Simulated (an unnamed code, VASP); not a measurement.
## MgO: VASP beside the unnamed code

File INCAR:

```
SYSTEM = MgO
  PREC = Accurate
  ENCUT = 520
  EDIFF = 1E-7
  ISMEAR = 0
  SIGMA = 0.05
  LREAL = .False.
  LASPH = .True.
  NELM = 60
  ALGO = Normal
  ISIF = 2
  LWAVE = .False.
  LCHARG = .False.
  NBANDS = 36
```

KPOINTS

```
Automatic mesh
0
Gamma
  4 4 4
  0 0 0
```

POSCAR

```
MgO
1.0
    5.5230736673      0.0000000000      0.0000000000
    0.0000000000      5.5230736673      0.0000000000
    0.0000000000      0.0000000000      5.5230736673
Mg O
6 6
Direct
    0.2500000000     -0.0158969802      0.5000000000
    0.0000000000      0.5158969802      0.2500000000
    0.5000000000      0.7500000000      0.0000000000
    0.7500000000     -0.0158969802      0.5000000000
    0.0000000000      0.5158969802      0.7500000000
    0.5000000000      0.2500000000      0.0000000000
    0.2500000000      0.4831991460      0.0000000000
    0.5000000000      0.0168008540      0.2500000000
    0.0000000000      0.7500000000      0.5000000000
    0.7500000000      0.4831991460      0.0000000000
    0.5000000000      0.0168008540      0.7500000000
    0.0000000000      0.2500000000      0.5000000000
```

Input for the unnamed code:

```yaml
crystal:
  lattice:
    - [5.5230736673, 0.0, 0.0]
    - [0.0, 5.5230736673, 0.0]
    - [0.0, 0.0, 5.5230736673]
  atoms:
    - { symbol: Mg, position: [0.25, -0.0158969802, 0.5] }
    - { symbol: Mg, position: [0.0, 0.5158969802, 0.25] }
    - { symbol: Mg, position: [0.5, 0.75, 0.0] }
    - { symbol: Mg, position: [0.75, -0.0158969802, 0.5] }
    - { symbol: Mg, position: [0.0, 0.5158969802, 0.75] }
    - { symbol: Mg, position: [0.5, 0.25, 0.0] }
    - { symbol: O, position: [0.25, 0.483199146, 0.0] }
    - { symbol: O, position: [0.5, 0.016800854, 0.25] }
    - { symbol: O, position: [0.0, 0.75, 0.5] }
    - { symbol: O, position: [0.75, 0.483199146, 0.0] }
    - { symbol: O, position: [0.5, 0.016800854, 0.75] }
    - { symbol: O, position: [0.0, 0.25, 0.5] }
basis:
  ecutwfc: 520.0
kpoints:
  mp_grid: { grid: [4, 4, 4] }
hamiltonian:
  xc: lda
  pseudopotentials: { kind: paw, paw: { folder: soft_1 } }
scf:
  occupations: { method: gaussian, width: 0.05 }
output:
  forces: true
  stress: true
  eigenvalues: true
```

Change from the starting cell: mode 14 frozen in at -0.029 Å and mode 24 at -0.115 Å (largest displacements).

Alike in both runs: task single point; functional LDA; k mesh 4 × 4 × 4; occupations gaussian, width 0.05 eV; no spin polarisation.

|  | VASP | unnamed code |
| --- | --- | --- |
| version | VASP 6.6.1 | unnamed code |
| potentials or method | VASP PAW LDA potentials, release 64 (Mg, O), cutoff 520 eV | scalar-relativistic, plane waves, PAW |
| valence electrons in the cell | 48 | 96 |

|  | VASP | unnamed code | unnamed code less VASP |
| --- | --- | --- | --- |
| gap on the k mesh at the Fermi level (eV) | 2.63 | 2.65 | +0.016 |
| least direct gap on the mesh (eV) | 2.65 | 2.67 | +0.015 |
| pressure (GPa) | -0.3 | 0.4 | +0.68 |
| traceless stress, the component that is largest in VASP (GPa) | -0.47 | -0.48 | -0.008 |
| rms of the force components (eV/Å) | 0.812 | 0.795 | -0.0171 |

LDA's correlation is that of Perdew and Zunger in VASP and of Perdew and Wang (1992) in the unnamed code. Atom by atom the forces differ by 0.017 eV/Å (rms over components). VASP's potentials hold 48 valence electrons a cell and the unnamed code's 96, so a difference there can come from the potentials and not from the codes.

Time and hardware:

- unnamed code: 6.5 s of wall time on 4 threads of an Arm Neoverse V1, started by `dft run input.yaml --threads 4 --pin off --max-ram 8192MiB --backend cpu --events-out ev --progress --plain --runs-dir out`.

Each run was timed once on a host shared with other jobs, which can slow it. A time includes anything else that the run computed. The unnamed code was a development build.
